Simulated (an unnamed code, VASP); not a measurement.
**CaOsC2 in VASP and in the unnamed code**

```
Ca Os C
1.0
     3.61247    0.00000    0.00000
    -1.80623    3.12849    0.00000
     0.00000    0.00000   12.67894
Ca Os C
2 2 4
Direct
  0.33333 0.66667 0.39512
  0.66667 0.33333 0.89512
  0.00000 0.00000 0.15683
  0.00000 0.00000 0.65683
  0.00000 0.00000 0.00000
  0.33333 0.66667 0.20003
  0.00000 0.00000 0.50000
  0.66667 0.33333 0.70003
```

Alike in both runs: task single point; functional PBE; k mesh 6 × 6 × 2; occupations gaussian, width 0.1 eV; no spin polarisation.

|  | VASP | unnamed code |
| --- | --- | --- |
| version | VASP 6.6.1 | unnamed code |
| potentials or method | VASP PAW PBE potentials, release 64 (Ca_sv, Os, C) | scalar-relativistic, plane waves, PAW |
| plane-wave cutoff (eV) | 520 | 420 |
| valence electrons in the cell | 52 | 68 |

The unnamed code gave:

* gap on the k mesh at the Fermi level (eV): none
* pressure (GPa): -17.7
* traceless stress, the component that is largest in VASP (GPa): -4.13
* rms of the force components (eV/Å): 1.433

Problem. Which values does VASP return?

Solution. gap on the k mesh at the Fermi level (eV): none; pressure (GPa): -17.3; traceless stress, the component that is largest in VASP (GPa): -3.95; rms of the force components (eV/Å): 1.400.

Atom by atom the forces differ by 0.035 eV/Å (rms over components). A gap of «none» marks a metal or a gap that the smearing closes. VASP's potentials hold 52 valence electrons a cell and the unnamed code's 68, so a difference there can come from the potentials and not from the codes.

Neither program's run includes spin-orbit coupling.

How long it took:

|  | VASP | unnamed code |
| --- | --- | --- |
| wall time | not given | 12 s |
| run on | 1 core | 1 thread |
| processor | virtual AMD Turin | Intel Xeon at 2.5 GHz (Skylake/Cascade Lake) |
| launch command | `mpirun -np 1 vasp_std > vasp.out` | `dft run input.yaml --threads 1 --pin off --max-ram 2560MiB --backend cpu --events-out ev --progress --plain --runs-dir out` |

Each time is that of a single run on a host shared with other jobs, which can slow it. A run may also have computed things that aren't shown. The unnamed code was a development build.
